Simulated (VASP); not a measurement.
Li17Nb16O48 (a cell with a defect), 81 atoms in the cell. The cell holds a defect, 81 atoms: a = 11.101 Å, b = 11.101 Å, c = 11.101 Å, α = 55.75°, β = 55.75°, γ = 55.75°. 

* Program: VASP 6.6.1
* Task: single point
* Functional: r2SCAN
* Potentials or basis: VASP PAW PBE potentials, release 64 (Li_sv, Nb_sv, O)
* Cutoff: 520 eV
* k mesh: 1 × 1 × 1
* Occupations: fermi-dirac, width 0.01 eV
* Spin: no spin polarisation
* Dipole correction: no
* Charge: 1
* Further INCAR settings: LREAL = Auto; ALGO = Normal; EDIFF = 1e-06; NBANDS = 320; NELECT = 546.0

Potentials or basis: VASP PAW PBE potentials, release 64 (Li_sv, Nb_sv, O).

Command:

```bash
$ cat potpaw_PBE.64/Li_sv/POTCAR potpaw_PBE.64/Nb_sv/POTCAR potpaw_PBE.64/O/POTCAR > POTCAR
$ cp INCAR.step1 INCAR
$ mpirun -np 1 vasp_gam > vasp.out
$ cp INCAR.step2 INCAR
$ mpirun -np 1 vasp_gam > vasp.out
```

Hardware: 1 thread of Intel(R) Xeon(R) Platinum 8375C CPU @ 2.90GHz (Ice Lake), with other jobs on the host.

How long does it take, and how much memory?

It took 58 min on 1 thread of Intel(R) Xeon(R) Platinum 8375C CPU @ 2.90GHz (Ice Lake) (shared host), peak memory 1.3 GiB. Counts: k points 1.
